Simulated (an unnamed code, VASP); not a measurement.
## Ga4Si: VASP beside the unnamed code

```
CELL_PARAMETERS angstrom
3.18395 0.00000 0.00000
-1.59197 2.75738 0.00000
0.00000 0.00000 10.52411
ATOMIC_POSITIONS crystal
Ga 0.33333 0.66667 0.82051
Ga 0.33333 0.66667 0.38916
Ga 0.66667 0.33333 0.17949
Ga 0.66667 0.33333 0.61084
Si 0.00000 0.00000 0.00000
```

Change from the starting cell: species swapped into the Co4H type (P-3m1, No. 164).

Alike in both runs: functional PBE; k mesh 6 × 6 × 2; occupations gaussian, width 0.1 eV; no spin polarisation.

The unnamed code relaxed the structure, and its values are those at the end. VASP's run is a single point on that final structure, the one shown.

|  | VASP | unnamed code |
| --- | --- | --- |
| version | VASP 6.6.1 | unnamed code |
| potentials or method | VASP PAW PBE potentials, release 64 (Ga_d, Si) | scalar-relativistic, plane waves, PAW |
| plane-wave cutoff (eV) | 500 | 420 |
| valence electrons in the cell | 56 | 56 |

The unnamed code gave:

| Quantity | Value |
| --- | --- |
| gap on the k mesh at the Fermi level (eV) | none |
| pressure (GPa) | 0.0 |
| rms of the force components (eV/Å) | 0.006 |

What did VASP give for the same quantities?

gap on the k mesh at the Fermi level (eV): none; pressure (GPa): 0.1; rms of the force components (eV/Å): 0.007.

A gap of «none» marks a metal or a gap that the smearing closes.

The k mesh is coarse, so the values compare programs but aren't converged.

How long it took:

|  | VASP | unnamed code |
| --- | --- | --- |
| wall time | not given | 12 s |
| run on | 1 core | 1 thread |
| processor | Intel Xeon 8259CL | Intel Xeon Platinum 8581C (Emerald Rapids) |
| launch command | `mpirun -np 1 vasp_std > vasp.out` | `dft run input.yaml --threads 1 --pin off --max-ram 2560MiB --backend cpu --events-out ev --progress --plain --runs-dir out` |

Each run was timed once on a host shared with other jobs, which can slow it. The unnamed code's time covers its whole relaxation, of 8 steps. The unnamed code was a development build. These times show the scale of the cost.
